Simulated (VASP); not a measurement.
Wanted: the native input for a VASP 6.6.1 run.

```yaml
Task: single point
Functional: PBE
Dispersion: D3(BJ)
Potentials_or_basis: VASP PAW PBE potentials, release 64 (Re)
Cutoff: 600 eV
k_mesh: 9 × 9 × 6
Occupations: gaussian, width 0.1 eV
Spin: no spin polarisation
Dipole_correction: no
Further_INCAR_settings: ALGO = Normal; EDIFF = 1e-06; NBANDS = 14
```

The structure of Re lies in POSCAR:

```
Re
1.0
    2.7653363785      0.0000000000      0.0000000000
   -1.3826681893      2.3948515538      0.0000000000
    0.0000000000      0.0000000000      4.4735766300
Re
2
Direct
    0.3333333333      0.6666666667      0.2500000000
    0.6666666667      0.3333333333      0.7500000000
```

One way to write it, as run:

INCAR

```
SYSTEM = Re
PREC     = Accurate       ! precision mode
ENCUT    = 600            ! plane-wave cutoff, eV
EDIFF    = 1E-6           ! SCF threshold, eV
ISMEAR   = 0              ! smearing method
SIGMA    = 0.1            ! smearing width, eV
LREAL    = .FALSE.        ! projectors in reciprocal space
LASPH    = .TRUE.         ! aspherical terms in the spheres
NELM     = 120            ! most SCF steps
ALGO     = Normal         ! electronic algorithm
ISIF     = 2              ! what is computed and relaxed
LWAVE    = .FALSE.        ! write WAVECAR
LCHARG   = .TRUE.         ! write CHGCAR
GGA      = PE             ! functional
IVDW     = 12             ! dispersion correction
LELF     = .TRUE.         ! ELF
LVHAR    = .TRUE.       
NBANDS   = 14             ! bands
GGA_COMPAT= .FALSE.
```

KPOINTS

```
Automatic mesh
0
G
  9 9 6
  0 0 0
```

Potentials or basis: VASP PAW PBE potentials, release 64 (Re).

The run is started by

```bash
$ cat potpaw_PBE.64/Re/POTCAR > POTCAR
$ mpirun -np 1 vasp_std > vasp.out
```

Results of the run:

```
Pressure                   : -4.1 GPa
Band gap on the k mesh     : zero (bands 7 and 8 overlap by 2.89 eV)
Dispersion energy per atom : -0.651 eV
```

Caveat: the cell stands under tension; spin-orbit coupling is left out, which moves the levels of the heavy elements.

It took 22 s on 1 thread of Intel(R) Xeon(R) Platinum 8259CL CPU @ 2.50GHz (Skylake/Cascade Lake), with other jobs on the host, peak memory 0.17 GiB.
